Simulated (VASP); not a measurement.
Set up this calculation in VASP 6.6.1, as the native input.

* Task: single point
* Functional: PBEsol
* Dispersion: D3(BJ)
* Potentials or basis: VASP PAW PBE potentials, release 64 (C)
* Cutoff: 600 eV
* k mesh: 18 × 12 × 10
* Occupations: gaussian, width 0.15 eV
* Spin: no spin polarisation
* Dipole correction: no
* Further INCAR settings: ALGO = Normal; EDIFF = 1e-06; NBANDS = 16

The structure of C lies in POSCAR:

```
C
1.0
   -2.4576582504      0.0000000000      0.0000000000
    0.0000000000      0.0000000000     -3.5294825081
    0.0000000000     -4.2567889574      0.0000000000
C
4
Direct
    0.5000000000      0.0000000000      0.1525715352
    0.0000000000      0.0000000000      0.6525715352
    0.0000000000      0.0000000000      0.3474284648
    0.5000000000      0.0000000000      0.8474284648
```

This cell differs from its parent crystal: atoms displaced along a vibrational mode.

These files were run (other wordings do the same):

INCAR

```
SYSTEM = C
ALGO     = Normal         ! electronic algorithm
EDIFF    = 1E-6           ! SCF threshold, eV
ENCUT    = 600            ! plane-wave cutoff, eV
GGA      = PS             ! functional
GGA_COMPAT= .FALSE.      
ISIF     = 2              ! what is computed and relaxed
ISMEAR   = 0              ! smearing method
IVDW     = 12             ! dispersion correction
LASPH    = .TRUE.         ! aspherical terms in the spheres
LCHARG   = .TRUE.         ! write CHGCAR
LELF     = .TRUE.         ! ELF
LREAL    = .FALSE.        ! projectors in reciprocal space
LVHAR    = .TRUE.       
LWAVE    = .FALSE.        ! write WAVECAR
NBANDS   = 16             ! bands
NELM     = 120            ! most SCF steps
PREC     = Accurate       ! precision mode
SIGMA    = 0.15           ! smearing width, eV
```

KPOINTS

```
k-points
0
G
  18 12 10
  0 0 0
```

Potentials or basis: VASP PAW PBE potentials, release 64 (C).

Launch:

```sh
$ cat potpaw_PBE.64/C/POTCAR > POTCAR
$ mpirun -np 1 vasp_std > vasp.out
```

It gave:

```json
{"Pressure": "7.5 GPa", "Largest force": "7.620 eV/Å", "Band gap on the k mesh": "zero (bands 8 and 9 overlap by 0.69 eV)", "Dispersion energy per atom": "-0.105 eV"}
```

Caveat: the cell differs from its parent crystal (atoms displaced along a vibrational mode); the stress differs along the axes, from -5 to 28 GPa; the PAW data sets were made with another functional, which shifts forces and pressure a little.

Run time: 5.2 min on 1 thread of AMD EPYC 9755 128-Core Processor, on a shared host, peak memory 0.29 GiB.
